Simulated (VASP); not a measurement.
# SiC (F-43m) in VASP: a series of runs

The runs below take SiC through single point, relaxation of cell and atoms, with r2SCAN.

Everything below comes from runs of VASP 6.6.1. Logs are shortened: lines on timing, memory, paths and dates and some standing lists are left out, and cuts for length are marked.

## (1) The cell of the first run

The structure is cubic, space group F-43m (No. 216). The conventional cell has a = 4.312 Å, b = 4.312 Å, c = 4.312 Å, α = 90.00°, β = 90.00°, γ = 90.00°. Si (site symmetry -43m) has 4 C at 1.87 Å within 2.5 Å. C (site symmetry -43m) has 4 Si at 1.87 Å within 2.5 Å.

## (2) Single point, r2SCAN (10.02 Å³/atom)

POSCAR

```
SiC
1.0
    0.0000000000      2.1561740230      2.1561740230
    2.1561740230      0.0000000000      2.1561740230
    2.1561740230      2.1561740230      0.0000000000
Si C
1 1
Direct
    0.0000000000      0.0000000000      0.0000000000
    0.2500000000      0.2500000000      0.2500000000
```

INCAR.step1

```
PREC = Accurate
ENCUT = 660
ISMEAR = 0
SIGMA = 0.02
LREAL = False
LASPH = True
NELM = 120
NBANDS = 11
GGA = PE
ALGO = Normal
EDIFF = 1E-5
LWAVE = True
LCHARG = False
GGA_COMPAT = False
```

INCAR.step2

```
PREC = Accurate
ENCUT = 660
EDIFF = 1E-6
ISMEAR = 0
SIGMA = 0.02
LREAL = False
LASPH = True
NELM = 120
ALGO = Normal
ISIF = 2
LWAVE = False
LCHARG = False
METAGGA = R2SCAN
LMIXTAU = True
NBANDS = 11
ISTART = 1
GGA_COMPAT = False
```

KPOINTS

```
Automatic mesh
0
Gamma
  10 10 10
```

Potentials or basis: VASP PAW PBE potentials, release 64 (Si, C).

On the command line:

```sh
$ cat potpaw_PBE.64/Si/POTCAR potpaw_PBE.64/C/POTCAR > POTCAR
$ cp INCAR.step1 INCAR
$ mpirun -np 1 vasp_std > vasp.out
$ cp INCAR.step2 INCAR
$ mpirun -np 1 vasp_std > vasp.out
```

OUTCAR:

```text
PREC = Accurate
   ENCUT = 660
   EDIFF = 1E-6
   ISMEAR = 0
   LREAL = False
   LASPH = True
   NELM = 120
   ISIF = 2
   METAGGA = R2SCAN
   ISTART = 1

 ion  position               nearest neighbor table
   1  0.000  0.000  0.000-   2 1.87   2 1.87   2 1.87   2 1.87
   2  0.250  0.250  0.250-   1 1.87   1 1.87   1 1.87   1 1.87

  LATTYP: Found a face centered cubic cell.
 ALAT       =     4.3123480460

  Lattice vectors:

 A1 = (   0.0000000000,   2.1561740230,   2.1561740230)
 A2 = (   2.1561740230,   0.0000000000,   2.1561740230)
 A3 = (   2.1561740230,   2.1561740230,   0.0000000000)

Analysis of symmetry for initial positions (statically):
=====================================================================
 Subroutine PRICEL returns:
 Original cell was already a primitive cell.

 Routine SETGRP: Setting up the symmetry group for a
 face centered cubic supercell.

 Subroutine GETGRP returns: Found 24 space group operations
 (whereof 24 operations were pure point group operations)
 out of a pool of 48 trial point group operations.

The static configuration has the point symmetry T_d .

Analysis of symmetry for dynamics (positions and initial velocities):
=====================================================================
 Subroutine PRICEL returns:
 Original cell was already a primitive cell.

 Routine SETGRP: Setting up the symmetry group for a
 face centered cubic supercell.

 Subroutine GETGRP returns: Found 24 space group operations
 (whereof 24 operations were pure point group operations)
 out of a pool of 48 trial point group operations.

The dynamic configuration has the point symmetry T_d .

 Subroutine INISYM returns: Found 24 space group operations
 (whereof 24 operations are pure point group operations),
 and found     1 'primitive' translations

----------------------------------------------------------------------------------------

                                     Primitive cell

  volume of cell :      20.0485

  direct lattice vectors                    reciprocal lattice vectors
     0.000000000  2.156174023  2.156174023    -0.231892229  0.231892229  0.231892229
     2.156174023  0.000000000  2.156174023     0.231892229 -0.231892229  0.231892229
     2.156174023  2.156174023  0.000000000     0.231892229  0.231892229 -0.231892229

  length of vectors
     3.049290546  3.049290546  3.049290546     0.401649122  0.401649122  0.401649122

  position of ions in fractional coordinates (direct lattice)
     0.000000000  0.000000000  0.000000000
     0.250000000  0.250000000  0.250000000

  ion indices of the primitive-cell ions
   primitive index   ion index
                 1           1
                 2           2

----------------------------------------------------------------------------------------

 KPOINTS: Automatic mesh

Automatic generation of k-mesh.
 Grid dimensions read from file:
 generate k-points for:   10   10   10

 Generating k-lattice:

  Cartesian coordinates                     Fractional coordinates (reciprocal lattice)
    -0.023189223  0.023189223  0.023189223     0.100000000  0.000000000  0.000000000
     0.023189223 -0.023189223  0.023189223     0.000000000  0.100000000  0.000000000
     0.023189223  0.023189223 -0.023189223     0.000000000  0.000000000  0.100000000

  Length of vectors
     0.040164912  0.040164912  0.040164912

  Shift w.r.t. Gamma in fractional coordinates (k-lattice)
     0.000000000  0.000000000  0.000000000

 Subroutine IBZKPT returns following result:
 ===========================================

 Found     47 irreducible k-points:

 Following reciprocal coordinates:
            Coordinates               Weight
  0.000000  0.000000  0.000000      1.000000
  0.100000  0.000000  0.000000      8.000000
  0.200000  0.000000  0.000000      8.000000
  0.300000  0.000000  0.000000      8.000000
  0.400000  0.000000  0.000000      8.000000
  0.500000  0.000000  0.000000      4.000000
[... 16 lines left out ...]
  0.300000  0.300000  0.000000      6.000000
  0.400000  0.300000  0.000000     24.000000
 [... further k-points ...]
   k-points           NKPTS =     47   k-points in BZ     NKDIM =     47   number of bands    NBANDS=     11
   number of dos      NEDOS =    301   number of ions     NIONS =      2
   total plane-waves  NPLWV =  21952
   dimension x,y,z NGX =    28 NGY =   28 NGZ =   28
   dimension x,y,z NGXF=    56 NGYF=   56 NGZF=   56
   ions per type =               1   1
   NGX,Y,Z   is equivalent  to a cutoff of  15.27, 15.27, 15.27 a.u.
   NGXF,Y,Z  is equivalent  to a cutoff of  30.53, 30.53, 30.53 a.u.
 SYSTEM =  unknown system
   PREC   = accura    normal or accurate (medium, high low for compatibility)
   ISTART =      1    job   : 0-new  1-cont  2-samecut
   ICHARG =      0    charge: 1-file 2-atom 10-const
   ISPIN  =      1    spin polarized calculation?
   LNONCOLLINEAR =      F non collinear calculations
   LSORBIT =      F    spin-orbit coupling
   LASPH  =      T    aspherical Exc in radial PAW
   ENCUT  =  660.0 eV  48.51 Ry    6.96 a.u.   6.39  6.39  6.39*2*pi/ulx,y,z
   NELM   =    120;   NELMIN=  2; NELMDL=  0     # of ELM steps
   EDIFF  = 0.1E-05   stopping-criterion for ELM
   LREAL  =      F    real-space projection
   EDIFFG = 0.1E-04   stopping-criterion for IOM
   NSW    =      0    number of steps for IOM
   IBRION =     -1    ionic relax: 0-MD 1-quasi-New 2-CG
   NFREE  =      0    steps in history (QN), initial steepest desc. (CG)
   ISIF   =      2    stress and relaxation
   ISYM   =      2    0-nonsym 1-usesym 2-fastsym
   POTIM  = 0.5000    time-step for ionic-motion
   TEBEG  =    0.0;   TEEND  =   0.0 temperature during run
   PSTRESS=    0.0 pullay stress
   NELECT =       8.0000    total number of electrons
   NUPDOWN=      -1.0000    fix difference up-down
   EMIN   =  10.00;   EMAX   =-10.00  energy-range for DOS
   EFERMI =   0.00;   METHOD = LEGACY
   ISMEAR =     0;   SIGMA  =   0.02  broadening in eV -4-tet -1-fermi 0-gaus
   EFERMI_NEDOS =   21; number of points for ismear=-14 and -15
   IALGO  =     38    algorithm
   IMIX   =      4    mixing-type and parameters
     AMIX     =   0.40;   BMIX     =  1.00
     AMIX_MAG =   1.60;   BMIX_MAG =  1.00
  volume/ion in A,a.u.               =      10.02        67.65
  Fermi-wavevector in a.u.,A,eV,Ry     =   1.205252  2.277595 19.764247  1.452631
  Thomas-Fermi vector in A             =   2.340953
   LORBIT       =      0    0 simple, 1 ext, 2 COOP (PROOUT), +10 PAW based schemes
   METAGGA = R2SCAN    functional components
   LHFCALC =     F    Hartree Fock is set to
   AEXX    =    0.0000 exact exchange contribution
   IVDW    =     0    specifies the selected vdW correction
   LEPSILON=     F    determine dielectric tensor
   LRPA    =     F    only Hartree local field effects (RPA)
 non-spin polarized calculation
 Gauss-broadening in eV      SIGMA  =   0.02
  energy-cutoff  :      660.00
  volume of cell :       20.05
 maximum number of plane-waves:       785
 NGX is ok and might be reduce to    28

 number of electron       8.0000000 magnetization

 Free energy of the ion-electron system (eV)
  ---------------------------------------------------
  ext. energy  EPLUGINS =         0.00000000
  ---------------------------------------------------
  free energy    TOTEN  =       -19.31837796 eV

  energy without entropy =      -19.31837796  energy(sigma->0) =      -19.31837796

 E-fermi :   8.4636     XC(G=0): -12.0763

 val. band max:        8.3369244693   @ k =   0.0000   0.0000   0.0000
 cond. band min:      10.0426312402   @ k =   0.5000   0.5000   0.0000
 fundamental gap:      1.7057067708
 Fermi energy:         8.4635637583

 k-point     1 :       0.0000    0.0000    0.0000
  band No.  band energies     occupation
      1      -8.0950      2.00000
      2       8.3369      2.00000
      3       8.3369      2.00000
      4       8.3369      2.00000
      5      15.5706      0.00000
      6      16.4278      0.00000
      7      16.4278      0.00000
      8      16.4278      0.00000
      9      23.7444      0.00000
     10      23.7444      0.00000
     11      26.6274      0.00000

 k-point     2 :       0.1000    0.0000    0.0000
  band No.  band energies     occupation
      1      -7.8875      2.00000
      2       7.2840      2.00000
      3       8.1964      2.00000
      4       8.1964      2.00000
      5      15.7659      0.00000
      6      16.6913      0.00000
      7      16.6913      0.00000
      8      16.8257      0.00000
      9      22.7818      0.00000
     10      22.7818      0.00000
     11      26.0202      0.00000

 k-point     3 :       0.2000    0.0000    0.0000
  band No.  band energies     occupation
      1      -7.2749      2.00000
      2       5.0455      2.00000
      3       7.8728      2.00000
      4       7.8728      2.00000
      5      15.4189      0.00000
      6      17.0632      0.00000
      7      17.0632      0.00000
      8      18.1995      0.00000
      9      22.1117      0.00000
     10      22.1118      0.00000
     11      25.0642      0.00000

 k-point     4 :       0.3000    0.0000    0.0000
  band No.  band energies     occupation
      1      -6.2977      2.00000
      2       2.5942      2.00000
      3       7.5381      2.00000
      4       7.5381      2.00000
      5      15.0034      0.00000
      6      16.8616      0.00000
      7      16.8616      0.00000
      8      19.2293      0.00000
      9      23.0722      0.00000
     10      23.0722      0.00000
     11      24.8680      0.00000

 k-point     5 :       0.4000    0.0000    0.0000
  band No.  band energies     occupation
      1      -5.0990      2.00000
      2       0.4264      2.00000
      3       7.3056      2.00000
      4       7.3056      2.00000
      5      14.7311      0.00000
      6      16.4203      0.00000
      7      16.4203      0.00000
      8      19.4945      0.00000
      9      25.2284      0.00000
     10      25.2284      0.00000
     11      25.6138      0.00000
[... 211 lines left out ...]
 k-point    21 :      -0.3000    0.2000    0.0000
  band No.  band energies     occupation
      1      -4.8579      2.00000
      2       1.5740      2.00000
      3       4.3292      2.00000
      4       7.0996      2.00000
      5      14.5991      0.00000
      6      17.5520      0.00000
      7      17.9172      0.00000
      8      19.7917      0.00000
      9      22.0247      0.00000
     10      25.2455      0.00000
     11      28.9548      0.00000

 k-point    22 :      -0.2000    0.2000    0.0000
  band No.  band energies     occupation
      1      -5.9697      2.00000
      2       3.2715      2.00000
      3       4.9545      2.00000
      4       7.6570      2.00000
      5      15.6647      0.00000
      6      17.2941      0.00000
      7      17.5508      0.00000
      8      18.5347      0.00000
      9      20.6736      0.00000
     10      25.1794      0.00000
     11      28.9599      0.00000

 k-point    23 :       0.3000    0.3000    0.0000
  band No.  band energies     occupation
      1      -5.6876      2.00000
      2       3.7589      2.00000
      3       5.8223      2.00000
      4       5.8223      2.00000
      5      12.0186      0.00000
      6      14.6193      0.00000
      7      21.0595      0.00000
      8      21.0595      0.00000
      9      22.1061      0.00000
     10      26.5617      0.00000
     11      31.6439      0.00000

 k-point    24 :       0.4000    0.3000    0.0000
  band No.  band energies     occupation
      1      -4.7744      2.00000
      2       2.4642      2.00000
      3       5.0036      2.00000
      4       5.5421      2.00000
      5      11.6696      0.00000
      6      14.6455      0.00000
      7      21.2038      0.00000
      8      21.4618      0.00000
      9      23.5853      0.00000
     10      27.7381      0.00000
     11      31.3406      0.00000

 [... further k-points ...]
[... 5 lines left out ...]
  --------------------------------------------------------------------------------------
  -------------------------------------------------------------------------------------
  Total        0.8647024      0.8647024      0.8647024     -0.0000000     -0.0000000      0.0000000
  in kB       69.1028249     69.1028249     69.1028249     -0.0000000     -0.0000000      0.0000000
  external PRESSURE =      69.1028249 kB  Pullay stress =       0.0000000 kB

 VOLUME and BASIS-vectors are now :
 -----------------------------------------------------------------------------
  energy-cutoff  :      660.00
  volume of cell :       20.05
      direct lattice vectors                 reciprocal lattice vectors
     0.000000000  2.156174023  2.156174023    -0.231892229  0.231892229  0.231892229
     2.156174023  0.000000000  2.156174023     0.231892229 -0.231892229  0.231892229
     2.156174023  2.156174023  0.000000000     0.231892229  0.231892229 -0.231892229

 POSITION                                       TOTAL-FORCE (eV/Angst)
 -----------------------------------------------------------------------------------
      0.00000      0.00000      0.00000         0.000000     -0.000000     -0.000000
      1.07809      1.07809      1.07809        -0.000000      0.000000      0.000000
 -----------------------------------------------------------------------------------
    total drift:                               -0.000000     -0.000000     -0.000000

  FREE ENERGIE OF THE ION-ELECTRON SYSTEM (eV)
  ---------------------------------------------------
  free  energy   TOTEN  =       -19.3183779622 eV

  energy  without entropy=      -19.3183779622  energy(sigma->0) =      -19.31837796
```

Run time: 79 s. Hardware: 1 thread of Intel Xeon 8481C, shared host; peak memory 0.16 GiB.

What came out:

| Property | Result |
| --- | --- |
| Free energy | -19.3184 eV |
| Pressure | 6.9 GPa |
| Band gap on the k mesh | 1.71 eV (least direct gap 5.10 eV) |

Caveat: the cell stands under pressure; the PAW data sets were made with another functional, which shifts forces and pressure a little. r2SCAN opens gaps a little over a GGA but as a rule still falls short of measured ones.

## (3) Relaxation of cell and atoms, r2SCAN

This run uses another cell than the first one, of 10.35 Å³/atom.

POSCAR

```
SiC
1.0
    0.0000000000      2.1790000000      2.1790000000
    2.1790000000      0.0000000000      2.1790000000
    2.1790000000      2.1790000000      0.0000000000
Si C
1 1
Direct
    0.0000000000      0.0000000000      0.0000000000
    0.2500000000      0.2500000000      0.2500000000
```

INCAR.step1

```
SYSTEM = SiC
PREC = Accurate
ENCUT = 660
ISMEAR = 0
SIGMA = 0.02
LREAL = .FALSE.
LASPH = .TRUE.
NELM = 120
GGA = PE
ALGO = Normal
EDIFF = 1E-5
LWAVE = .TRUE.
LCHARG = .FALSE.
GGA_COMPAT = .FALSE.
IBRION = 2
ISIF = 3
EDIFFG = -0.005
NELMIN = 4
NSW = 100
```

INCAR.step2

```
SYSTEM = SiC
PREC = Accurate
ENCUT = 660
EDIFF = 1E-7
ISMEAR = 0
SIGMA = 0.02
LREAL = .FALSE.
LASPH = .TRUE.
NELM = 120
ALGO = Normal
ISIF = 3
LWAVE = .FALSE.
LCHARG = .FALSE.
METAGGA = R2SCAN
LMIXTAU = .TRUE.
IBRION = 2
NSW = 100
EDIFFG = -0.002
ISTART = 1
GGA_COMPAT = .FALSE.
NELMIN = 4
```

KPOINTS

```
Automatic mesh
0
G
  10 10 10
  0 0 0
```

Potentials or basis: VASP PAW PBE potentials, release 64 (Si, C).

On the command line:

```sh
$ cat potpaw_PBE.64/Si/POTCAR potpaw_PBE.64/C/POTCAR > POTCAR
$ cp INCAR.step1 INCAR
$ mpirun -np 1 vasp_std > vasp.out
$ cp INCAR.step2 INCAR
$ mpirun -np 1 vasp_std > vasp.out
```

Wall time 2.6 min (1 thread of Intel Xeon 8481C, shared host); peak memory 0.17 GiB.

It converged, with:

```
Free energy                           : -19.3316 eV
Relaxed volume                        : 10.32 Å³/atom
Relaxed cell                          : a = 3.079 Å, b = 3.079 Å, c = 3.079 Å, α = 60.00°, β = 60.00°, γ = 60.00°
Space group after relaxing (to 0.1 Å) : F-43m (No. 216)
Energy gained by relaxing             : 0.1 meV/atom
Ionic steps                           : 3
Pressure after relaxing               : 0.0 GPa
Band gap on the k mesh                : 1.73 eV (least direct gap 5.06 eV)
```

The path:
```
step  energy change (eV)  largest force (eV/Å)  pressure (GPa)  volume (Å³)
   1              0.0000                0.0000           -0.66        20.69
   2              0.0000                0.0000            0.75        20.56
   3             -0.0001                0.0000            0.00        20.63
```

Final structure:
```cif
data_structure
_symmetry_space_group_name_H-M 'P 1'
_symmetry_Int_Tables_number 1
_cell_length_a 3.0786
_cell_length_b 3.0786
_cell_length_c 3.0786
_cell_angle_alpha 60.000
_cell_angle_beta 60.000
_cell_angle_gamma 60.000
_cell_volume 20.63
loop_
_atom_site_label
_atom_site_type_symbol
_atom_site_fract_x
_atom_site_fract_y
_atom_site_fract_z
_atom_site_occupancy
Si1 Si 0.00000 0.00000 0.00000 1
C1 C 0.25000 0.25000 0.25000 1
```

Levels at points of the mesh, in eV from the valence-band top:
```
           k point  band 2  band 3  band 4  band 5  band 6  band 7
(0.00, 0.00, 0.00)    0.00    0.00    0.00    6.87    7.87    7.87
(0.50, 0.00, 0.00)   -8.83   -1.11   -1.11    6.02    7.77    7.77
(0.50, 0.50, 0.00)   -8.06   -3.34   -3.34    1.72    4.84   15.17
```

Caveat: the PAW data sets were made with another functional, which shifts forces and pressure a little. A k mesh can miss the band edges.
